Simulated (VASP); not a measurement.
A run of VASP 6.6.1 is set up as follows.

The input INCAR:

```
PREC = Accurate
ENCUT = 520
EDIFF = 1E-6
ISMEAR = -1
SIGMA = 0.01
LREAL = Auto
LASPH = T
NELM = 120
ALGO = Normal
ISIF = 2
LWAVE = F
LCHARG = F
NELECT = 200.0
NBANDS = 124
GGA_COMPAT = F
```

KPOINTS

```
Automatic mesh
0
Gamma
  1 1 1
  0.25 0.25 0.25
```

POSCAR

```
YAl14O24
1.0
    2.4039417600      1.3879164200      4.3742070900
   -4.8078835200      2.7758328500      8.7484141900
    0.0000000000     -5.5516656900      8.7484141900
Y Al O
1 14 24
Direct
    0.7512356000      0.3716408700      0.3769953800
    0.1484405800      0.0750014100      0.0754056800
    0.3755507200      0.1687550300      0.1662094300
    0.6529353200      0.3292871300      0.8103841000
    0.8512458700      0.4228529300      0.9317254700
    0.1663477800      0.0668557800      0.5805289800
    0.3363458600      0.1680408300      0.6816934800
    0.6513085700      0.8168834700      0.3257331600
    0.8498195400      0.9381636300      0.4192825500
    0.1717694000      0.5779850800      0.0669532600
    0.3307347800      0.6817100400      0.1706051000
    0.6553367600      0.8205547700      0.8262020700
    0.8472909700      0.9224492900      0.9280282100
    0.1270577300      0.5823979900      0.5798307900
    0.3542729000      0.6731088300      0.6736319200
    0.4491029900      0.0292146100      0.3727444300
    0.9771720000      0.1200450100      0.2712903900
    0.1652494200      0.3740367400      0.1673320800
    0.7686026600      0.2201840000      0.0214112500
    0.2513343400      0.2560271000      0.4925871000
    0.5685110400      0.4901203200      0.1103085600
    0.4380403900      0.0192870500      0.8841765100
    0.9416712900      0.1153796600      0.7956123300
    0.0535948100      0.3758007200      0.7193298500
    0.7511140800      0.1631865100      0.5855827000
    0.2668578900      0.2737718000      0.9604693300
    0.5256903800      0.4772220000      0.6285592800
    0.3374718100      0.5812284700      0.3745413800
    0.9341395200      0.6382963900      0.2584717100
    0.0450328900      0.8836765300      0.2163469400
    0.7513548200      0.7220296000      0.0265603800
    0.2358430000      0.7880719300      0.4747927600
    0.5657870500      0.9689441000      0.1233081200
    0.4577244900      0.5322052500      0.8649068000
    0.9368911700      0.6252649600      0.7796844700
    0.0646572800      0.8644107000      0.7292907300
    0.7341226400      0.7271606800      0.5284074800
    0.2513254000      0.7851402800      0.9634520900
    0.5610537100      0.9530407700      0.6332276800
```

Potentials or basis: VASP PAW LDA potentials, release 64 (Y_sv, Al, O).

Run with:

```console
$ cat potpaw_LDA.64/Y_sv/POTCAR potpaw_LDA.64/Al/POTCAR potpaw_LDA.64/O/POTCAR > POTCAR
$ mpirun -np 1 vasp_std > vasp.out
```

(1) Predict the largest force.

## Answers

(1) 0.355 eV/Å.

Caveat: the k points lie up to 1.22 Å⁻¹ apart, too coarse for converged energies, forces and pressures; the cell carries a net charge on a neutralising background, which shifts energy and pressure.

Timing: the LDA single point behind this (39 atoms in its input) took 2.6 min (wall time) on one MPI rank of Intel Xeon 8481C. The host was shared, so the time is rough.
